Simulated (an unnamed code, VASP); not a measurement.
## PtSe2 in VASP and in the unnamed code

INCAR

```
  ALGO = Normal
  DIPOL = 0.5 0.5 0.623
  EDIFF = 1E-6
  ENCUT = 400
  GGA = PE
  GGA_COMPAT = False
  IDIPOL = 3
  ISIF = 2
  ISMEAR = 0
  IVDW = 12
  LASPH = True
  LCHARG = False
  LDIPOL = True
  LREAL = False
  LWAVE = False
  NBANDS = 18
  NELM = 120
  NELMDL = -8
  PREC = Accurate
  SIGMA = 0.04
```

KPOINTS

```
k-points
0
Gamma
  12 12 1
```

POSCAR

```
PtSe2
1.0
    3.6776833886      0.0000000000      0.0000000000
   -1.8388416943      3.1849672416      0.0000000000
    0.0000000000      0.0000000000     23.7200000000
Se Pt
2 1
Direct
    0.0000000000      0.0000000000      0.5663488687
    0.6666666667      0.3333333333      0.6790993769
    0.3333333333      0.6666666667      0.6224354352
```

Input for the unnamed code:

```yaml
crystal:
  lattice:
    - [3.6776833886, 0.0, 0.0]
    - [-1.8388416943, 3.1849672416, 0.0]
    - [0.0, 0.0, 23.72]
  atoms:
    - { symbol: Se, position: [0.0, 0.0, 0.5663488687] }
    - { symbol: Pt, position: [0.3333333333, 0.6666666667, 0.6224354352] }
    - { symbol: Se, position: [0.6666666667, 0.3333333333, 0.6790993769] }
basis:
  ecutwfc: 420
kpoints:
  mp_grid: { grid: [12, 12, 1] }
hamiltonian:
  xc: pbe
  dispersion: d3bj
  pseudopotentials: { kind: paw, paw: { folder: soft_1 } }
scf:
  occupations: { method: gaussian, width: 0.04 }
  n_extra_bands: 7
  max_iter: 160
output:
  forces: true
  eigenvalues: true
  write_density: true
  write_potential: true
  elf: true
  volumetric_format: npy
efield:
  axis: 3
  dipole_correction: true
```

Alike in both runs: task single point; functional PBE; dispersion D3(BJ); k mesh 12 × 12 × 1; occupations gaussian, width 0.04 eV; no spin polarisation.

```csv
,VASP,unnamed code
version,VASP 6.6.1,unnamed code
potentials or method,"VASP PAW PBE potentials, release 64 (Se, Pt)","scalar-relativistic, plane waves, PAW"
plane-wave cutoff (eV),400,420
valence electrons in the cell,22,50
```

The unnamed code gave:

- gap on the k mesh at the Fermi level (eV): 1.35
- least direct gap on the mesh (eV): 1.67
- rms of the force components (eV/Å): 0.051

**Question.** What did VASP give for the same quantities?

**Answer.** gap on the k mesh at the Fermi level (eV): 1.34; least direct gap on the mesh (eV): 1.66; rms of the force components (eV/Å): 0.052.

VASP's potentials hold 22 valence electrons a cell and the unnamed code's 50, so a difference there can come from the potentials and not from the codes. The unnamed code's warnings: xc potential rough in thin density.

Neither program's run includes spin-orbit coupling.

How long it took:

|  | VASP | unnamed code |
| --- | --- | --- |
| wall time | not given | 11 s |
| run on | 1 core | 2 threads |
| processor | AMD EPYC 7R13 | Intel Xeon Platinum 8259CL (Skylake/Cascade Lake) |
| launch command | `mpirun -np 1 vasp_std > vasp.out` | `dft run input.yaml --threads 2 --pin off --max-ram 5120MiB --backend cpu --events-out ev --progress --plain --runs-dir out` |

Each time is that of a single run on a shared host, so it is rough. A run may also have computed things that aren't shown. The unnamed code was a development build.
